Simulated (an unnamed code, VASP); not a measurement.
**One calculation of KBr, two programs**

```
K Br
1.0
     3.73426    0.00000    0.00000
     0.00000    3.73426    0.00000
     0.00000    0.00000    7.46852
K Br
2 2
Direct
  0.00000 0.00000 0.00000
  0.00000 0.00000 0.50000
  0.44183 0.50000 0.25000
  0.55817 0.50000 0.75000
```

Change from the starting cell: mode 4 frozen in at -0.223 Å, equal normal strain along x, y and z -0.0250.

Alike in both runs: task single point; functional LDA; k mesh 6 × 6 × 4; occupations gaussian, width 0.05 eV; no spin polarisation.

|  | VASP | unnamed code |
| --- | --- | --- |
| version | VASP 6.6.1 | unnamed code |
| potentials or method | VASP PAW LDA potentials, release 64 (K_sv, Br) | scalar-relativistic, plane waves, PAW |
| plane-wave cutoff (eV) | 520 | 420 |
| valence electrons in the cell | 32 | 32 |

|  | VASP | unnamed code | unnamed code less VASP |
| --- | --- | --- | --- |
| gap on the k mesh at the Fermi level (eV) | 4.36 | 4.35 | -0.011 |
| least direct gap on the mesh (eV) | 4.66 | 4.65 | -0.012 |
| pressure (GPa) | 2.9 | 2.7 | -0.17 |
| traceless stress, the component that is largest in VASP (GPa) | -0.21 | -0.20 | +0.011 |
| rms of the force components (eV/Å) | 0.142 | 0.138 | -0.0043 |

LDA's correlation is that of Perdew and Zunger in VASP and of Perdew and Wang (1992) in the unnamed code. Atom by atom the forces differ by 0.004 eV/Å (rms over components).

Time and hardware:

|  | VASP | unnamed code |
| --- | --- | --- |
| wall time | not given | 5 s |
| run on | 1 core | 1 thread |
| processor | Intel Xeon Platinum 8259CL (Skylake/Cascade Lake) | Arm Neoverse V1 |
| launch command | `mpirun -np 1 vasp_std > vasp.out` | `dft run input.yaml --threads 1 --pin off --max-ram 2048MiB --backend cpu --events-out ev --progress --plain --runs-dir out` |

Each run was timed once on a shared host, so it is rough. A time includes anything else that the run computed. The unnamed code was a development build.
